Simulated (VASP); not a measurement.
# AlAs in VASP: further runs

Runs on AlAs. Level: PBE+D3(BJ). Tasks: single point.

Everything below comes from runs of VASP 6.6.1. Logs are shortened: lines on timing, memory, paths and dates and some standing lists are left out, and cuts for length are marked.

## 1. The cell of the first run

The cell holds a slab with vacuum, 4 atoms: a = 4.038 Å, b = 4.038 Å, c = 18.417 Å, α = 90.00°, β = 90.00°, γ = 120.00°.

## 2. Single point, PBE+D3(BJ) (layers slid over each other)

The input, INCAR:

```
ALGO = Normal
DIPOL = 0.5 0.5 0.382
EDIFF = 1E-6
ENCUT = 400
GGA = PE
GGA_COMPAT = F
IDIPOL = 3
ISIF = 2
ISMEAR = 0
IVDW = 12
LASPH = T
LCHARG = F
LDIPOL = T
LREAL = F
LWAVE = F
NBANDS = 16
NELM = 120
NELMDL = -8
PREC = Accurate
SIGMA = 0.05
```

The input, KPOINTS:

```
k-points
0
Gamma
  9 9 1
```

The input, POSCAR:

```
AlAs
1.0
    4.0381638297      0.0000000000      0.0000000000
   -2.0190819148      3.4971524611      0.0000000000
    0.0000000000      0.0000000000     18.4172773816
Al As
2 2
Direct
    0.3333333333      0.6666666667      0.2692384215
    1.1111111111      0.5555555556      0.5205588852
    0.6666666667      0.3333333333      0.2443357890
    0.7777777778      0.8888888889      0.4956562526
```

Potentials or basis: VASP PAW PBE potentials, release 64 (Al, As).

Launch:

```sh
cat potpaw_PBE.64/Al/POTCAR potpaw_PBE.64/As/POTCAR > POTCAR
mpirun -np 1 vasp_std > vasp.out
```

OUTCAR:

```text
EDIFF = 1E-6
   ENCUT = 400
   GGA = PE
   ISIF = 2
   ISMEAR = 0
   IVDW = 12
   LASPH = T
   LREAL = F
   NELM = 120
   NELMDL = -8
   PREC = Accurate
 IVDW          = 12

 ion  position               nearest neighbor table
   1  0.333  0.667  0.269-   3 2.38   3 2.38   3 2.38
   2  0.111  0.556  0.521-   4 2.38   4 2.38   4 2.38
   3  0.667  0.333  0.244-   1 2.38   1 2.38   1 2.38
   4  0.778  0.889  0.496-   2 2.38   2 2.38   2 2.38

  LATTYP: Found a hexagonal cell.
 ALAT       =     4.0381638297
 C/A-ratio  =     4.5608049000

  Lattice vectors:

 A1 = (   4.0381638297,   0.0000000000,   0.0000000000)
 A2 = (  -2.0190819148,   3.4971524611,   0.0000000000)
 A3 = (   0.0000000000,   0.0000000000,  18.4172773816)

Analysis of symmetry for initial positions (statically):
=====================================================================
 Subroutine PRICEL returns:
 Original cell was already a primitive cell.

 Routine SETGRP: Setting up the symmetry group for a
 hexagonal supercell.

 Subroutine GETGRP returns: Found  2 space group operations
 (whereof  2 operations were pure point group operations)
 out of a pool of 24 trial point group operations.

The static configuration has the point symmetry C_1h.

Analysis of symmetry for dynamics (positions and initial velocities):
=====================================================================
 Subroutine PRICEL returns:
 Original cell was already a primitive cell.

 Routine SETGRP: Setting up the symmetry group for a
 hexagonal supercell.

 Subroutine GETGRP returns: Found  2 space group operations
 (whereof  2 operations were pure point group operations)
 out of a pool of 24 trial point group operations.

The dynamic configuration has the point symmetry C_1h.

 Subroutine INISYM returns: Found  2 space group operations
 (whereof  2 operations are pure point group operations),
 and found     1 'primitive' translations

----------------------------------------------------------------------------------------

                                     Primitive cell

  volume of cell :     260.0902

  direct lattice vectors                    reciprocal lattice vectors
     4.038163830  0.000000000  0.000000000     0.247637303  0.142973464  0.000000000
    -2.019081915  3.497152461  0.000000000     0.000000000  0.285946927  0.000000000
     0.000000000  0.000000000 18.417277382     0.000000000  0.000000000  0.054296842

  length of vectors
     4.038163830  4.038163830 18.417277382     0.285946927  0.285946927  0.054296842

  position of ions in fractional coordinates (direct lattice)
     0.333333333  0.666666667  0.269238421
     0.111111111  0.555555556  0.520558885
     0.666666667  0.333333333  0.244335789
     0.777777778  0.888888889  0.495656253

  ion indices of the primitive-cell ions
   primitive index   ion index
                 1           1
                 2           2
                 3           3
                 4           4

----------------------------------------------------------------------------------------

 KPOINTS: k-points

Automatic generation of k-mesh.
 Grid dimensions read from file:
 generate k-points for:    9    9    1

 Generating k-lattice:

  Cartesian coordinates                     Fractional coordinates (reciprocal lattice)
     0.027515256  0.015885940  0.000000000     0.111111111  0.000000000  0.000000000
     0.000000000  0.031771881  0.000000000     0.000000000  0.111111111  0.000000000
     0.000000000  0.000000000  0.054296842     0.000000000  0.000000000  1.000000000

  Length of vectors
     0.031771881  0.031771881  0.054296842

  Shift w.r.t. Gamma in fractional coordinates (k-lattice)
     0.000000000  0.000000000  0.000000000

 Subroutine IBZKPT returns following result:
 ===========================================

 Found     25 irreducible k-points:

 Following reciprocal coordinates:
            Coordinates               Weight
  0.000000  0.000000  0.000000      1.000000
  0.111111  0.000000  0.000000      2.000000
  0.000000  0.111111  0.000000      4.000000
  0.222222  0.000000  0.000000      2.000000
  0.000000  0.222222  0.000000      4.000000
  0.333333 -0.000000  0.000000      2.000000
[... 16 lines left out ...]
 -0.222222 -0.444444  0.000000      4.000000
  0.444444  0.333333  0.000000      4.000000
   k-points           NKPTS =     25   k-points in BZ     NKDIM =     25   number of bands    NBANDS=     16
   number of dos      NEDOS =    301   number of ions     NIONS =      4
   total plane-waves  NPLWV =  94080
   dimension x,y,z NGX =    28 NGY =   28 NGZ =  120
   dimension x,y,z NGXF=    56 NGYF=   56 NGZF=  240
   ions per type =               2   2
   NGX,Y,Z   is equivalent  to a cutoff of  11.53, 11.53, 10.83 a.u.
   NGXF,Y,Z  is equivalent  to a cutoff of  23.05, 23.05, 21.66 a.u.
 SYSTEM =  unknown system
   PREC   = accura    normal or accurate (medium, high low for compatibility)
   ISTART =      0    job   : 0-new  1-cont  2-samecut
   ICHARG =      2    charge: 1-file 2-atom 10-const
   ISPIN  =      1    spin polarized calculation?
   LNONCOLLINEAR =      F non collinear calculations
   LSORBIT =      F    spin-orbit coupling
   LASPH  =      T    aspherical Exc in radial PAW
   ENCUT  =  400.0 eV  29.40 Ry    5.42 a.u.   6.59  6.59 30.03*2*pi/ulx,y,z
   NELM   =    120;   NELMIN=  2; NELMDL= -8     # of ELM steps
   EDIFF  = 0.1E-05   stopping-criterion for ELM
   LREAL  =      F    real-space projection
   EDIFFG = 0.1E-04   stopping-criterion for IOM
   NSW    =      0    number of steps for IOM
   IBRION =     -1    ionic relax: 0-MD 1-quasi-New 2-CG
   NFREE  =      0    steps in history (QN), initial steepest desc. (CG)
   ISIF   =      2    stress and relaxation
   ISYM   =      2    0-nonsym 1-usesym 2-fastsym
   POTIM  = 0.5000    time-step for ionic-motion
   TEBEG  =    0.0;   TEEND  =   0.0 temperature during run
   PSTRESS=    0.0 pullay stress
   NELECT =      16.0000    total number of electrons
   NUPDOWN=      -1.0000    fix difference up-down
   EMIN   =  10.00;   EMAX   =-10.00  energy-range for DOS
   EFERMI =   0.00;   METHOD = LEGACY
   ISMEAR =     0;   SIGMA  =   0.05  broadening in eV -4-tet -1-fermi 0-gaus
   EFERMI_NEDOS =   21; number of points for ismear=-14 and -15
   IALGO  =     38    algorithm
   IMIX   =      4    mixing-type and parameters
     AMIX     =   0.40;   BMIX     =  1.00
     AMIX_MAG =   1.60;   BMIX_MAG =  1.00
  volume/ion in A,a.u.               =      65.02       438.79
  Fermi-wavevector in a.u.,A,eV,Ry     =   0.646259  1.221253  5.682489  0.417651
  Thomas-Fermi vector in A             =   1.714184
   LORBIT       =      0    0 simple, 1 ext, 2 COOP (PROOUT), +10 PAW based schemes
   GGA     = PE    functional components
   LHFCALC =     F    Hartree Fock is set to
   AEXX    =    0.0000 exact exchange contribution
   IVDW    =    12    specifies the selected vdW correction
   LEPSILON=     F    determine dielectric tensor
   LRPA    =     F    only Hartree local field effects (RPA)
 non-spin polarized calculation
 Gauss-broadening in eV      SIGMA  =   0.05
  energy-cutoff  :      400.00
  volume of cell :      260.09
 maximum number of plane-waves:      4789
   NGX = 13   NGY = 13   NGZ = 61

 number of electron      16.0000000 magnetization

 dipolmoment           0.000000      0.000000     -0.127165 electrons x Angstroem

 Free energy of the ion-electron system (eV)
  ---------------------------------------------------
  ext. energy  EPLUGINS =         0.00000000
  ---------------------------------------------------
  free energy    TOTEN  =       -16.77909876 eV

  energy without entropy =      -16.77909876  energy(sigma->0) =      -16.77909876

 E-fermi :  -1.4572     XC(G=0):  -4.1577

 val. band max:       -1.6721566106   @ k =   0.3333   0.3333   0.0000
 cond. band min:      -0.6952147739   @ k =   0.0000   0.0000   0.0000
 fundamental gap:      0.9769418367
 Fermi energy:        -1.4572384909

 k-point     1 :       0.0000    0.0000    0.0000
  band No.  band energies     occupation
      1     -13.3610      2.00000
      2     -12.5400      2.00000
      3      -4.6787      2.00000
      4      -3.6233      2.00000
      5      -3.0156      2.00000
      6      -3.0096      2.00000
[... 8 lines left out ...]
     15       3.0250      0.00000
     16       3.1130      0.00000

 k-point     2 :       0.1111    0.0000    0.0000
  band No.  band energies     occupation
      1     -13.2618      2.00000
      2     -12.4408      2.00000
      3      -4.6281      2.00000
      4      -3.9605      2.00000
      5      -3.5150      2.00000
      6      -3.1820      2.00000
[... 8 lines left out ...]
     15       2.9963      0.00000
     16       3.2024      0.00000

 k-point     3 :       0.0000    0.1111    0.0000
  band No.  band energies     occupation
      1     -13.2619      2.00000
      2     -12.4409      2.00000
      3      -4.6299      2.00000
      4      -3.9523      2.00000
      5      -3.5172      2.00000
      6      -3.1861      2.00000
[... 8 lines left out ...]
     15       3.0742      0.00000
     16       3.1206      0.00000

 k-point     4 :       0.2222    0.0000    0.0000
  band No.  band energies     occupation
      1     -12.9835      2.00000
      2     -12.1629      2.00000
      3      -5.5150      2.00000
      4      -4.7201      2.00000
      5      -4.0307      2.00000
      6      -3.5497      2.00000
[... 8 lines left out ...]
     15       3.7311      0.00000
     16       3.8274      0.00000

 k-point     5 :       0.0000    0.2222    0.0000
  band No.  band energies     occupation
      1     -12.9838      2.00000
      2     -12.1630      2.00000
      3      -5.5100      2.00000
      4      -4.7231      2.00000
      5      -4.0246      2.00000
      6      -3.5527      2.00000
[... 8 lines left out ...]
     15       3.7404      0.00000
     16       3.8325      0.00000

 k-point     6 :       0.3333   -0.0000    0.0000
  band No.  band energies     occupation
      1     -12.6002      2.00000
      2     -11.7799      2.00000
      3      -6.7386      2.00000
      4      -5.9162      2.00000
      5      -3.8900      2.00000
      6      -3.5485      2.00000
[... 8 lines left out ...]
     15       4.5190      0.00000
     16       5.0347      0.00000
[... 267 lines left out ...]
 k-point    21 :      -0.2222    0.4444    0.0000
  band No.  band energies     occupation
      1     -12.4095      2.00000
      2     -11.5891      2.00000
      3      -6.9241      2.00000
      4      -6.1113      2.00000
      5      -4.8663      2.00000
      6      -4.0478      2.00000
[... 8 lines left out ...]
     15       3.5494      0.00000
     16       3.9514      0.00000

 k-point    22 :       0.3333    0.2222    0.0000
  band No.  band energies     occupation
      1     -12.1525      2.00000
      2     -11.3327      2.00000
      3      -7.3843      2.00000
      4      -6.5596      2.00000
      5      -5.3103      2.00000
      6      -4.4966      2.00000
[... 8 lines left out ...]
     15       4.2600      0.00000
     16       4.7593      0.00000

 k-point    23 :      -0.2222   -0.4444    0.0000
  band No.  band energies     occupation
      1     -12.1533      2.00000
      2     -11.3332      2.00000
      3      -7.3772      2.00000
      4      -6.5609      2.00000
      5      -5.3139      2.00000
      6      -4.4963      2.00000
[... 8 lines left out ...]
     15       4.1801      0.00000
     16       4.8534      0.00000

 k-point    24 :       0.4444    0.3333    0.0000
  band No.  band energies     occupation
      1     -12.1530      2.00000
      2     -11.3330      2.00000
      3      -7.3800      2.00000
      4      -6.5607      2.00000
      5      -5.3121      2.00000
      6      -4.4961      2.00000
[... 8 lines left out ...]
     15       4.1659      0.00000
     16       4.7855      0.00000

 [... further k-points ...]

------------------------ aborting loop because EDIFF is reached ----------------------------------------

 vacuum level on the upper side and lower side of the slab       (xc-potential included)        -0.904         0.612

 Edisp (eV)   -0.66681

 E8    (eV) :    -0.2976

  FORCE on cell =-STRESS in cart. coord.  units (eV):
  Direction    XX          YY          ZZ          XY          YZ          ZX
  --------------------------------------------------------------------------------------
  -------------------------------------------------------------------------------------
  Total       0.00489     0.06240    -0.58060    -0.04980    -0.02235    -0.03872
  in kB       0.03011     0.38436    -3.57657    -0.30679    -0.13770    -0.23850
  external pressure =       -1.05 kB  Pullay stress =        0.00 kB

 VOLUME and BASIS-vectors are now :
 -----------------------------------------------------------------------------
  energy-cutoff  :      400.00
  volume of cell :      260.09
      direct lattice vectors                 reciprocal lattice vectors
     4.038163830  0.000000000  0.000000000     0.247637303  0.142973464  0.000000000
    -2.019081915  3.497152461  0.000000000     0.000000000  0.285946927  0.000000000
     0.000000000  0.000000000 18.417277382     0.000000000  0.000000000  0.054296842

 POSITION                                       TOTAL-FORCE (eV/Angst)
 -----------------------------------------------------------------------------------
     -0.00000      2.33143      4.95864         0.015372      0.008875      0.098460
     -0.67303      1.94286      9.58728        -0.009749     -0.005629     -0.032965
      2.01908      1.16572      4.50000        -0.006445     -0.003721      0.029237
      1.34605      3.10858      9.12864         0.000822      0.000475     -0.094732
 -----------------------------------------------------------------------------------
    total drift:                               -0.000015     -0.000009      0.000062

  FREE ENERGIE OF THE ION-ELECTRON SYSTEM (eV)
  ---------------------------------------------------
  free  energy   TOTEN  =       -17.4459089525 eV

  energy  without entropy=      -17.4459089525  energy(sigma->0) =      -17.44590895

 vacuum level on the upper side and lower side of the slab         2.294         3.923
```

Wall time 1.8 min (1 thread of Intel Xeon (Emerald Rapids), shared host); peak memory 0.32 GiB.

What came out:

```
Free energy                : -17.4459 eV
Largest force              : 0.100 eV/Å
Band gap on the k mesh     : 0.98 eV (least direct gap 1.23 eV)
Dispersion energy per atom : -0.167 eV
```

Forces in eV/Å, atoms in the order of the input:
```
Al   0.015  0.009  0.098
Al  -0.010 -0.006 -0.033
As  -0.006 -0.004  0.029
As   0.001  0.000 -0.095
```

Levels at points of the mesh, in eV from the valence-band top:
```tsv
k point	band 5	band 6	band 7	band 8	band 9	band 10	band 11	band 12
(0.00, 0.00, 0.00)	-1.34	-1.34	-0.52	-0.52	0.98	1.89	2.94	3.97
```

Caveat: the cell differs from its parent crystal (layers slid over each other).

## 3. Single point, PBE+D3(BJ) (layers slid over each other)

The input, INCAR:

```
SYSTEM = AlAs
PREC = Accurate
ENCUT = 400
EDIFF = 1E-6
ISMEAR = 0
SIGMA = 0.05
LREAL = .False.
LASPH = .True.
NELM = 120
ALGO = Normal
ISIF = 2
LWAVE = .False.
LCHARG = .False.
LDIPOL = .True.
IDIPOL = 3
DIPOL = 0.5 0.5 0.382
GGA = PE
IVDW = 12
NBANDS = 16
GGA_COMPAT = .False.
NELMDL = -8
```

The input, KPOINTS:

```
Automatic mesh
0
Gamma
  9 9 1
  0 0 0
```

The input, POSCAR:

```
AlAs
1.0
    4.0381638297      0.0000000000      0.0000000000
   -2.0190819148      3.4971524611      0.0000000000
    0.0000000000      0.0000000000     18.4172773816
Al As
2 2
Direct
    0.3333333333      0.6666666667      0.2692384215
    0.8888888889      0.7777777778      0.5205588852
    0.6666666667      0.3333333333      0.2443357890
    0.5555555556      1.1111111111      0.4956562526
```

Potentials or basis: VASP PAW PBE potentials, release 64 (Al, As).

Launch:

```sh
cat potpaw_PBE.64/Al/POTCAR potpaw_PBE.64/As/POTCAR > POTCAR
mpirun -np 1 vasp_std > vasp.out
```

It took 2.3 min on 1 thread of Intel Xeon 8481C, shared host; peak memory 0.31 GiB.

The run converged. Its results:

```yaml
Free_energy: -17.4290 eV
Largest_force: 0.086 eV/Å
Band_gap_on_the_k_mesh: 0.95 eV (least direct gap 1.28 eV)
Dispersion_energy_per_atom: -0.167 eV
```

Forces on the atoms (eV/Å):
```
Al   0.000  0.002  0.076
Al   0.000  0.008 -0.011
As   0.000  0.030  0.011
As   0.000 -0.041 -0.076
```

Levels at points of the mesh, in eV from the valence-band top:
| k point | band 4 | band 5 | band 6 | band 7 | band 8 | band 9 | band 10 | band 11 | band 12 | band 13 |
| --- | --- | --- | --- | --- | --- | --- | --- | --- | --- | --- |
| (0.00, 0.00, 0.00) | -2.00 | -1.38 | -1.38 | -0.57 | -0.57 | 0.95 | 1.83 | 2.91 | 3.93 | 3.93 |

Caveat: the cell differs from its parent crystal (layers slid over each other).
